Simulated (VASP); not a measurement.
**Zn2CdSe3: single point with PBE**

Crystal: Zn2CdSe3.

```
Zn Cd Se
1.0
     4.93305    0.00000    0.00000
     0.00000    4.93305    0.00000
     0.00000    0.00000    5.77650
Zn Cd Se
2 1 3
Direct
  0.00000 0.50000 0.13923
  0.50000 0.00000 0.86077
  0.00000 0.00000 0.50000
  0.50000 0.50000 0.00000
  0.00000 0.00000 0.00000
  0.50000 0.50000 0.50000
```

The cell was generated, and may not be a known phase.

```yaml
Program: VASP 6.6.1
Task: single point
Functional: PBE
Potentials_or_basis: VASP PAW PBE potentials, release 64 (Zn, Cd, Se)
Cutoff: 500 eV
k_mesh: 3 × 3 × 2
Occupations: gaussian, width 0.15 eV
Spin: no spin polarisation
```

```yaml
Pressure: 0.1 GPa
Largest_force: 0.010 eV/Å
Band_gap_on_the_k_mesh: zero (bands 27 and 28 overlap by 0.82 eV)
```

Forces in eV/Å, atoms in the order of the input:
```
Zn   0.000  0.000  0.010
Zn   0.000  0.000 -0.010
Cd   0.000  0.000  0.000
Se   0.000  0.000  0.000
Se   0.000  0.000  0.000
Se   0.000  0.000  0.000
```

Levels at points of the mesh, in eV from the Fermi level:
```
           k point  band 25  band 26  band 27  band 28  band 29  band 30
(0.00, 0.00, 0.00)    -1.81    -0.91    -0.81    -0.81     0.85     2.99
(0.00, 0.00, 0.50)    -1.82    -1.15    -1.15    -0.42     0.15     1.11
```

Run time: 28 s on 1 thread of Intel Xeon 8481C (shared host), peak memory 0.23 GiB.

Caveat: the k points lie up to 0.54 Å⁻¹ apart, too coarse for converged energies and pressures of a metal.
